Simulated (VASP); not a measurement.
## Rh: single point with PBEsol

The system is Rh.

```
Rh
1.0
     2.92091    0.00000    0.00000
    -1.46046    2.35951    0.00000
     0.00000    0.00000    7.76748
Rh
4
Direct
  0.00000 0.00000 0.00000
  0.33333 0.66667 0.25000
  0.00000 0.00000 0.50000
  0.66667 0.33333 0.75000
```

This cell differs from its parent crystal: strain +e along x and -e along y +0.0367, strain +e along z and -e/2 along x and y -0.1100.

```
Program                : VASP 6.6.1
Task                   : single point
Functional             : PBEsol
Potentials or basis    : VASP PAW PBE potentials, release 64 (Rh_pv)
Cutoff                 : 520 eV
k mesh                 : 18 × 18 × 6
Occupations            : gaussian, width 0.15 eV
Spin                   : no spin polarisation
Dipole correction      : no
Further INCAR settings : ALGO = Fast; EDIFF = 1e-06; NBANDS = 38
```

The pressure is 13.6 GPa. The largest force is 0.446 eV/Å. The band gap on the k mesh is zero (bands 30 and 31 overlap by 2.16 eV).

Forces in eV/Å, atoms in the order of the input:
```
Rh   0.000  0.000  0.000
Rh   0.000  0.446  0.000
Rh   0.000  0.000  0.000
Rh   0.000 -0.446  0.000
```

Stress tensor (GPa, compression positive):
```
-5.60  0.00  0.00
 0.00  0.59  0.00
 0.00  0.00 45.75
```

Levels at points of the mesh, in eV from the Fermi level:
| k point | band 27 | band 28 | band 29 | band 30 | band 31 | band 32 | band 33 | band 34 |
| --- | --- | --- | --- | --- | --- | --- | --- | --- |
| (0.00, 0.00, 0.00) | -2.14 | -1.79 | -1.65 | -1.62 | -1.45 | -0.14 | 0.17 | 0.87 |
| (0.50, 0.00, 0.00) | -0.11 | -0.10 | 0.33 | 0.71 | 0.73 | 0.77 | 1.46 | 2.06 |
| (0.00, 0.50, 0.00) | 0.16 | 0.18 | 0.60 | 0.71 | 0.82 | 1.24 | 1.46 | 2.68 |
| (0.00, 0.00, 0.50) | -1.40 | -1.40 | -0.92 | -0.92 | 0.17 | 0.17 | 0.20 | 0.20 |
| (0.50, 0.00, 0.50) | -0.28 | -0.28 | -0.13 | -0.13 | 0.59 | 0.59 | 2.41 | 2.41 |
| (0.00, 0.50, 0.50) | -0.25 | -0.25 | 0.00 | 0.00 | 0.63 | 0.63 | 2.91 | 2.91 |

Run time: 9.8 min on 1 thread of Intel(R) Xeon(R) Platinum 8488C (Sapphire Rapids) (shared host), peak memory 0.57 GiB.

Caveat: the cell differs from its parent crystal (strain +e along x and -e along y +0.0367, strain +e along z and -e/2 along x and y -0.1100); the stress differs along the axes, from -6 to 46 GPa; the PAW data sets were made with another functional, which shifts forces and pressure a little.
